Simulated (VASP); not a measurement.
# Mg2O (R-3m) in VASP: notebook

Mg2O is run at these levels: PBE; tasks: single point.

Everything below comes from runs of VASP 6.6.1. Logs are shortened: lines on timing, memory, paths and dates and some standing lists are left out, and cuts for length are marked.

### Step 1. The cell of the first run

It takes space group R-3m (No. 166, trigonal). Conventional cell: a = 3.044 Å, b = 3.044 Å, c = 30.975 Å, α = 90.00°, β = 90.00°, γ = 120.00°. Mg (site symmetry 3m) has 3 O at 2.19 Å and 1 Mg at 2.63 Å within 2.9 Å. Mg (site symmetry 3m) has 3 O at 2.20 Å and 1 Mg at 2.63 Å within 2.9 Å. O (site symmetry 3m) has 6 Mg at 2.19 to 2.20 Å within 2.9 Å.

The cell was built from a structure type or drawn by symmetry, and may not be a known phase.

### Step 2. Single point, PBE

File INCAR:

```
PREC = Accurate
ENCUT = 600
EDIFF = 1E-6
ISMEAR = 0
SIGMA = 0.2
LREAL = F
LASPH = T
NELM = 120
ALGO = Normal
ISIF = 2
LWAVE = F
LCHARG = F
GGA = PE
NBANDS = 19
GGA_COMPAT = F
```

File KPOINTS:

```
Automatic mesh
0
Gamma
  6 6 6
```

File POSCAR:

```
Mg2O
1.0
    1.5221290007      0.8788015883     10.3250657767
   -1.5221290007      0.8788015883     10.3250657767
    0.0000000000     -1.7576031766     10.3250657767
Mg O
4 2
Direct
    0.7924120677      0.7924120677      0.7924120677
    0.2075879323      0.2075879323      0.2075879323
    0.2924962405      0.2924962405      0.2924962405
    0.7075037595      0.7075037595      0.7075037595
    0.9166915307      0.9166915307      0.9166915307
    0.0833084693      0.0833084693      0.0833084693
```

Potentials or basis: VASP PAW PBE potentials, release 64 (Mg, O).

Started as:

```console
$ cat potpaw_PBE.64/Mg/POTCAR potpaw_PBE.64/O/POTCAR > POTCAR
$ mpirun -np 1 vasp_std > vasp.out
```

OUTCAR:

```text
PREC = Accurate
   ENCUT = 600
   EDIFF = 1E-6
   ISMEAR = 0
   LREAL = F
   LASPH = T
   NELM = 120
   ISIF = 2
   GGA = PE

 ion  position               nearest neighbor table
   1  0.792  0.792  0.792-   6 2.19   6 2.19   6 2.19   4 2.63   2 3.08   2 3.08   2 3.08
   2  0.208  0.208  0.208-   5 2.19   5 2.19   5 2.19   3 2.63   1 3.08   1 3.08   1 3.08
   3  0.292  0.292  0.292-   5 2.20   5 2.20   5 2.20   2 2.63   4 3.08   4 3.08   4 3.08
   4  0.708  0.708  0.708-   6 2.20   6 2.20   6 2.20   1 2.63   3 3.08   3 3.08   3 3.08
   5  0.917  0.917  0.917-   2 2.19   2 2.19   2 2.19   3 2.20   3 2.20   3 2.20
   6  0.083  0.083  0.083-   1 2.19   1 2.19   1 2.19   4 2.20   4 2.20   4 2.20

  LATTYP: Found a trigonal (rhomboedric) cell.
 ALAT       =    10.4735930902
 COS(alpha) =     0.9577582869

  Lattice vectors:

 A1 = (   1.5221290007,   0.8788015883,  10.3250657767)
 A2 = (  -1.5221290007,   0.8788015883,  10.3250657767)
 A3 = (   0.0000000000,  -1.7576031766,  10.3250657767)

Analysis of symmetry for initial positions (statically):
=====================================================================
 Subroutine PRICEL returns:
 Original cell was already a primitive cell.

 Routine SETGRP: Setting up the symmetry group for a
 trigonal (rhombohedral) supercell.

 Subroutine GETGRP returns: Found 12 space group operations
 (whereof 12 operations were pure point group operations)
 out of a pool of 12 trial point group operations.

The static configuration has the point symmetry D_3d.

Analysis of symmetry for dynamics (positions and initial velocities):
=====================================================================
 Subroutine PRICEL returns:
 Original cell was already a primitive cell.

 Routine SETGRP: Setting up the symmetry group for a
 trigonal (rhombohedral) supercell.

 Subroutine GETGRP returns: Found 12 space group operations
 (whereof 12 operations were pure point group operations)
 out of a pool of 12 trial point group operations.

The dynamic configuration has the point symmetry D_3d.

 Subroutine INISYM returns: Found 12 space group operations
 (whereof 12 operations are pure point group operations),
 and found     1 'primitive' translations

----------------------------------------------------------------------------------------

                                     Primitive cell

  volume of cell :      82.8679

  direct lattice vectors                    reciprocal lattice vectors
     1.522129001  0.878801588 10.325065777     0.328487270  0.189652214  0.032283894
    -1.522129001  0.878801588 10.325065777    -0.328487270  0.189652214  0.032283894
     0.000000000 -1.757603177 10.325065777     0.000000000 -0.379304427  0.032283894

  length of vectors
    10.473593090 10.473593090 10.473593090     0.380675844  0.380675844  0.380675844

  position of ions in fractional coordinates (direct lattice)
     0.792412068  0.792412068  0.792412068
     0.207587932  0.207587932  0.207587932
     0.292496241  0.292496241  0.292496241
     0.707503759  0.707503759  0.707503759
     0.916691531  0.916691531  0.916691531
     0.083308469  0.083308469  0.083308469

  ion indices of the primitive-cell ions
   primitive index   ion index
                 1           1
                 2           2
                 3           3
                 4           4
                 5           5
                 6           6

----------------------------------------------------------------------------------------

 KPOINTS: Automatic mesh

Automatic generation of k-mesh.
 Grid dimensions read from file:
 generate k-points for:    6    6    6

 Generating k-lattice:

  Cartesian coordinates                     Fractional coordinates (reciprocal lattice)
     0.054747878  0.031608702  0.005380649     0.166666667 -0.000000000 -0.000000000
    -0.054747878  0.031608702  0.005380649    -0.000000000  0.166666667 -0.000000000
     0.000000000 -0.063217405  0.005380649    -0.000000000 -0.000000000  0.166666667

  Length of vectors
     0.063445974  0.063445974  0.063445974

  Shift w.r.t. Gamma in fractional coordinates (k-lattice)
     0.000000000  0.000000000  0.000000000

 Subroutine IBZKPT returns following result:
 ===========================================

 Found     32 irreducible k-points:

 Following reciprocal coordinates:
            Coordinates               Weight
  0.000000  0.000000  0.000000      1.000000
  0.166667 -0.000000  0.000000      6.000000
  0.333333  0.000000  0.000000      6.000000
  0.500000  0.000000  0.000000      3.000000
  0.166667  0.166667  0.000000      6.000000
  0.333333  0.166667  0.000000     12.000000
[... 16 lines left out ...]
  0.500000  0.500000  0.166667      6.000000
 -0.333333  0.500000  0.166667     12.000000
 [... further k-points ...]
   k-points           NKPTS =     32   k-points in BZ     NKDIM =     32   number of bands    NBANDS=     19
   number of dos      NEDOS =    301   number of ions     NIONS =      6
   total plane-waves  NPLWV = 592704
   dimension x,y,z NGX =    84 NGY =   84 NGZ =   84
   dimension x,y,z NGXF=   168 NGYF=  168 NGZF=  168
   ions per type =               4   2
   NGX,Y,Z   is equivalent  to a cutoff of  13.33, 13.33, 13.33 a.u.
   NGXF,Y,Z  is equivalent  to a cutoff of  26.67, 26.67, 26.67 a.u.
 SYSTEM =  unknown system
   PREC   = accura    normal or accurate (medium, high low for compatibility)
   ISTART =      0    job   : 0-new  1-cont  2-samecut
   ICHARG =      2    charge: 1-file 2-atom 10-const
   ISPIN  =      1    spin polarized calculation?
   LNONCOLLINEAR =      F non collinear calculations
   LSORBIT =      F    spin-orbit coupling
   LASPH  =      T    aspherical Exc in radial PAW
   ENCUT  =  600.0 eV  44.10 Ry    6.64 a.u.  20.92 20.92 20.92*2*pi/ulx,y,z
   NELM   =    120;   NELMIN=  2; NELMDL= -5     # of ELM steps
   EDIFF  = 0.1E-05   stopping-criterion for ELM
   LREAL  =      F    real-space projection
   EDIFFG = 0.1E-04   stopping-criterion for IOM
   NSW    =      0    number of steps for IOM
   IBRION =     -1    ionic relax: 0-MD 1-quasi-New 2-CG
   NFREE  =      0    steps in history (QN), initial steepest desc. (CG)
   ISIF   =      2    stress and relaxation
   ISYM   =      2    0-nonsym 1-usesym 2-fastsym
   POTIM  = 0.5000    time-step for ionic-motion
[... 32 lines left out ...]
  ---------------------------------------------------
  ext. energy  EPLUGINS =         0.00000000
  ---------------------------------------------------
  free energy    TOTEN  =       -24.99556066 eV

  energy without entropy =      -24.98897876  energy(sigma->0) =      -24.99226971

 E-fermi :   4.7946     XC(G=0):  -9.7177

 val. band max:        4.7514237405   @ k =   0.5000   0.5000  -0.0000
 cond. band min:       4.8011774655   @ k =   0.3333   0.3333   0.3333
 fundamental gap:      0.0497537250
 Fermi energy:         4.7946166197

 k-point     1 :       0.0000    0.0000    0.0000
  band No.  band energies     occupation
      1     -15.1443      2.00000
      2     -15.1327      2.00000
      3      -3.1005      2.00000
      4      -1.9062      2.00000
      5      -0.9989      2.00000
      6       1.0202      2.00000
[... 11 lines left out ...]
     18      16.5865      0.00000
     19      16.6766      0.00000

 k-point     2 :       0.1667   -0.0000    0.0000
  band No.  band energies     occupation
      1     -14.9794      2.00000
      2     -14.9700      2.00000
      3      -2.6500      2.00000
      4      -1.6386      2.00000
      5      -0.8753      2.00000
      6      -0.1354      2.00000
[... 11 lines left out ...]
     18      14.4421      0.00000
     19      14.9435      0.00000

 k-point     3 :       0.3333    0.0000    0.0000
  band No.  band energies     occupation
      1     -14.6242      2.00000
      2     -14.6193      2.00000
      3      -1.8537      2.00000
      4      -1.7263      2.00000
      5      -1.5373      2.00000
      6      -0.9982      2.00000
[... 11 lines left out ...]
     18      12.9006      0.00000
     19      13.7527      0.00000

 k-point     4 :       0.5000    0.0000    0.0000
  band No.  band energies     occupation
      1     -14.4315      2.00000
      2     -14.4290      2.00000
      3      -2.4376      2.00000
      4      -2.3731      2.00000
      5      -0.8433      2.00000
      6      -0.6507      2.00000
[... 11 lines left out ...]
     18      12.2571      0.00000
     19      13.6852      0.00000

 k-point     5 :       0.1667    0.1667    0.0000
  band No.  band energies     occupation
      1     -14.9791      2.00000
      2     -14.9702      2.00000
      3      -2.6364      2.00000
      4      -1.6956      2.00000
      5      -0.8174      2.00000
      6      -0.1404      2.00000
[... 11 lines left out ...]
     18      14.5018      0.00000
     19      14.9890      0.00000

 k-point     6 :       0.3333    0.1667    0.0000
  band No.  band energies     occupation
      1     -14.7170      2.00000
      2     -14.7115      2.00000
      3      -1.8523      2.00000
      4      -1.4612      2.00000
      5      -1.2004      2.00000
      6      -1.1620      2.00000
[... 11 lines left out ...]
     18      12.5364      0.00000
     19      12.9127      0.00000

 k-point     7 :       0.5000    0.1667    0.0000
  band No.  band energies     occupation
      1     -14.4351      2.00000
      2     -14.4328      2.00000
      3      -2.0720      2.00000
      4      -2.0070      2.00000
      5      -0.8951      2.00000
      6      -0.6773      2.00000
[... 11 lines left out ...]
     18      12.1589      0.00000
     19      12.4075      0.00000

 k-point     8 :      -0.3333    0.1667   -0.0000
  band No.  band energies     occupation
      1     -14.4353      2.00000
      2     -14.4325      2.00000
      3      -2.0770      2.00000
      4      -2.0000      2.00000
      5      -0.9213      2.00000
      6      -0.6500      2.00000
[... 256 lines left out ...]
 k-point    20 :       0.5000    0.3333    0.1667
  band No.  band energies     occupation
      1     -14.7159      2.00000
      2     -14.7127      2.00000
      3      -1.7781      2.00000
      4      -1.5507      2.00000
      5      -1.1986      2.00000
      6      -1.1808      2.00000
[... 11 lines left out ...]
     18      12.2074      0.00000
     19      12.8684      0.00000

 k-point    21 :      -0.3333    0.3333    0.1667
  band No.  band energies     occupation
      1     -14.4346      2.00000
      2     -14.4333      2.00000
      3      -2.0595      2.00000
      4      -2.0218      2.00000
      5      -0.8419      2.00000
      6      -0.7337      2.00000
[... 11 lines left out ...]
     18      11.8734      0.00000
     19      12.6884      0.00000

 k-point    22 :      -0.1667    0.3333    0.1667
  band No.  band energies     occupation
      1     -14.4352      2.00000
      2     -14.4327      2.00000
      3      -2.0731      2.00000
      4      -2.0042      2.00000
      5      -0.9129      2.00000
      6      -0.6607      2.00000
[... 11 lines left out ...]
     18      11.7994      0.00000
     19      12.5587      0.00000

 k-point    23 :       0.5000    0.5000    0.1667
  band No.  band energies     occupation
      1     -14.6226      2.00000
      2     -14.6210      2.00000
      3      -1.8288      2.00000
      4      -1.7948      2.00000
      5      -1.3579      2.00000
      6      -1.1750      2.00000
[... 11 lines left out ...]
     18      12.8121      0.00000
     19      13.5628      0.00000

 k-point    24 :      -0.3333    0.5000    0.1667
  band No.  band energies     occupation
      1     -14.4341      2.00000
      2     -14.4337      2.00000
      3      -2.0489      2.00000
      4      -2.0328      2.00000
      5      -0.8111      2.00000
      6      -0.7667      2.00000
[... 11 lines left out ...]
     18      11.5562      0.00000
     19      12.7621      0.00000

 [... further k-points ...]
[... 5 lines left out ...]
  --------------------------------------------------------------------------------------
  -------------------------------------------------------------------------------------
  Total       -0.3000961     -0.3000961     -0.2268269      0.0000000      0.0000000      0.0000000
  in kB       -5.8020914     -5.8020914     -4.3854969      0.0000000      0.0000000      0.0000000
  external PRESSURE =      -5.3298932 kB  Pullay stress =       0.0000000 kB

 VOLUME and BASIS-vectors are now :
 -----------------------------------------------------------------------------
  energy-cutoff  :      600.00
  volume of cell :       82.87
      direct lattice vectors                 reciprocal lattice vectors
     1.522129001  0.878801588 10.325065777     0.328487270  0.189652214  0.032283894
    -1.522129001  0.878801588 10.325065777    -0.328487270  0.189652214  0.032283894
     0.000000000 -1.757603177 10.325065777     0.000000000 -0.379304427  0.032283894

 POSITION                                       TOTAL-FORCE (eV/Angst)
 -----------------------------------------------------------------------------------
      0.00000      0.00000     24.54512         0.000000     -0.000000      0.006634
      0.00000      0.00000      6.43008         0.000000     -0.000000     -0.006634
      0.00000      0.00000      9.06013         0.000000      0.000000      0.005665
      0.00000      0.00000     21.91507         0.000000      0.000000     -0.005665
      0.00000      0.00000     28.39470         0.000000      0.000000     -0.005370
      0.00000      0.00000      2.58050         0.000000      0.000000      0.005370
 -----------------------------------------------------------------------------------
    total drift:                                0.000000     -0.000000     -0.000000

  FREE ENERGIE OF THE ION-ELECTRON SYSTEM (eV)
  ---------------------------------------------------
  free  energy   TOTEN  =       -24.9955606576 eV

  energy  without entropy=      -24.9889787647  energy(sigma->0) =      -24.99226971
```

Wall time 5.3 min (1 thread of Intel Xeon 6975P-C (Granite Rapids), shared host); peak memory 1.1 GiB.

What came out:

```yaml
Free_energy: -24.9956 eV
Pressure: -0.5 GPa
Largest_force: 0.007 eV/Å
Band_gap_on_the_k_mesh: zero (bands 10 and 11 overlap by 1.58 eV)
```

Forces in eV/Å, atoms in the order of the input:
```
Mg   0.000  0.000  0.007
Mg   0.000  0.000 -0.007
Mg   0.000  0.000  0.006
Mg   0.000  0.000 -0.006
O    0.000  0.000 -0.005
O    0.000  0.000  0.005
```

Caveat: the k points lie up to 0.40 Å⁻¹ apart, too coarse for converged energies and pressures of a metal.

### Step 3. Single point, PBE, collinear spin, ferromagnetic start

File INCAR:

```
PREC = Accurate ; ENCUT = 600
EDIFF = 1E-6 ; ISMEAR = 0
SIGMA = 0.1 ; LREAL = F
LASPH = T ; NELM = 200
ALGO = Normal ; ISIF = 2
LWAVE = F ; LCHARG = F
ISPIN = 2 ; MAGMOM = 0 0 1
LORBIT = 11 ; GGA = PE
NBANDS = 16 ; GGA_COMPAT = F
```

File KPOINTS:

```
regular mesh
0
Gamma
  6 6 6
```

File POSCAR:

```
Mg2O
1.0
    1.5362501522      0.8869544389      5.0131501767
   -1.5362501522      0.8869544389      5.0131501767
    0.0000000000     -1.7739088778      5.0131501767
Mg O
2 1
Direct
    0.7493355120      0.7493355120      0.7493355120
    0.2506644880      0.2506644880      0.2506644880
    0.0000000000      0.0000000000      0.0000000000
```

Potentials or basis: VASP PAW PBE potentials, release 64 (Mg, O).

Started as:

```console
$ cat potpaw_PBE.64/Mg/POTCAR potpaw_PBE.64/O/POTCAR > POTCAR
$ mpirun -np 1 vasp_std > vasp.out
```

It took 47 s on 1 thread of Intel Xeon 6975P-C (Granite Rapids), shared host; peak memory 0.32 GiB.

Results (log left out):

| Item | Value |
| --- | --- |
| Free energy | -12.7758 eV |
| Pressure | 0.1 GPa |
| Largest force | 0.005 eV/Å |
| Band gap on the k mesh | zero (filled and empty bands overlap) |
| Net moment | 0.00 μB per cell |
| Valence electrons inside the program's atomic spheres | Mg 0.36; O 5.04 |

Forces on the atoms (eV/Å):
```
Mg   0.000  0.000  0.005
Mg   0.000  0.000 -0.005
O    0.000  0.000  0.000
```

Stress tensor (GPa, compression positive):
```
-0.22  0.00  0.00
 0.00 -0.22  0.00
 0.00  0.00  0.88
```

Levels at points of the mesh, in eV from the Fermi level:
Spin up:
| k point | band 3 | band 4 | band 5 | band 6 | band 7 | band 8 |
| --- | --- | --- | --- | --- | --- | --- |
| (0.00, 0.00, 0.00) | -5.81 | -4.50 | -4.50 | 2.31 | 2.96 | 11.39 |
| (0.50, 0.00, 0.00) | -5.91 | -5.11 | -0.70 | -0.22 | 2.27 | 6.88 |
| (0.50, 0.50, 0.00) | -6.05 | -5.12 | -1.36 | 0.48 | 4.67 | 4.67 |
| (0.50, 0.50, 0.50) | -4.50 | -4.50 | -3.09 | -0.95 | 5.54 | 8.45 |
Spin down:
```tsv
k point	band 3	band 4	band 5	band 6	band 7	band 8
(0.00, 0.00, 0.00)	-5.81	-4.50	-4.50	2.31	2.96	11.39
(0.50, 0.00, 0.00)	-5.91	-5.11	-0.70	-0.22	2.27	6.88
(0.50, 0.50, 0.00)	-6.05	-5.12	-1.36	0.48	4.67	4.67
(0.50, 0.50, 0.50)	-4.50	-4.50	-3.09	-0.95	5.54	8.45
```

Caveat: the k points lie up to 0.40 Å⁻¹ apart, too coarse for converged energies and pressures of a metal.

### Step 4. Single point, PBE

File INCAR:

```
SYSTEM = Mg2O
PREC = Accurate
ENCUT = 520
EDIFF = 1E-6
ISMEAR = 0
SIGMA = 0.2
LREAL = .False.
LASPH = .True.
NELM = 80
ALGO = Normal
ISIF = 2
LWAVE = .False.
LCHARG = .False.
GGA = PE
NBANDS = 12
```

File KPOINTS:

```
regular mesh
0
Gamma
  7 7 7
  0 0 0
```

File POSCAR:

```
Mg2O
1.0
    1.5362501522      0.8869544406      5.0131501764
   -1.5362501522      0.8869544406      5.0131501764
    0.0000000000     -1.7739088761      5.0131501773
Mg O
2 1
Direct
    0.7493355120      0.7493355120      0.7493355120
    0.2506644880      0.2506644880      0.2506644880
    0.0000000000      0.0000000000      0.0000000000
```

Started as:

```console
$ cat potpaw_PBE.64/Mg/POTCAR potpaw_PBE.64/O/POTCAR > POTCAR
$ mpirun -np 1 vasp_std > vasp.out
```

It took 53 s on 1 thread of Intel Xeon 8259CL, shared host; peak memory 0.24 GiB.

It converged, with:

```
Free energy            : -12.7141 eV
Pressure               : 0.0 GPa
Largest force          : 0.036 eV/Å
Band gap on the k mesh : zero (bands 5 and 6 overlap by 0.43 eV)
```

Forces on the atoms (eV/Å):
```
Mg   0.000  0.000  0.036
Mg   0.000  0.000 -0.036
O    0.000  0.000  0.000
```

Stress tensor (GPa, compression positive):
```
0.00 0.00 0.00
0.00 0.00 0.00
0.00 0.00 0.14
```

Levels at points of the mesh, in eV from the Fermi level:
```
           k point  band 3  band 4  band 5  band 6  band 7  band 8
(0.00, 0.00, 0.00)   -5.55   -4.27   -4.27    2.56    3.20   11.63
```

Caveat: semilocal functionals underestimate gaps, so a narrow gap can read as zero.

### Step 5. The runs side by side

```csv
spin,cell,k mesh,cutoff (eV),smearing,gap on the mesh (eV),pressure (GPa),largest force (eV/Å)
off,"a = 10.474 Å, angles 16.7°, 6 atoms, atomic positions A",6 × 6 × 6,600,gaussian 0.2 eV,none,-0.5,0.01
"collinear, ferromagnetic start","a = 5.318 Å, angles 33.6°, 3 atoms, atomic positions B",6 × 6 × 6,600,gaussian 0.1 eV,none,0.1,0.01
off,"a = 5.318 Å, angles 33.6°, 3 atoms, atomic positions B",7 × 7 × 7,520,gaussian 0.2 eV,none,0.0,0.04
```

Alike in all rows: task single point; level PBE; potentials or basis VASP PAW PBE potentials, release 64 (Mg, O).

Caveats: some runs use coarse meshes; semilocal functionals underestimate gaps, so a narrow gap can read as zero (at least some runs).

Total energies depend on the potentials used, so only differences within one code and one set of settings carry meaning.
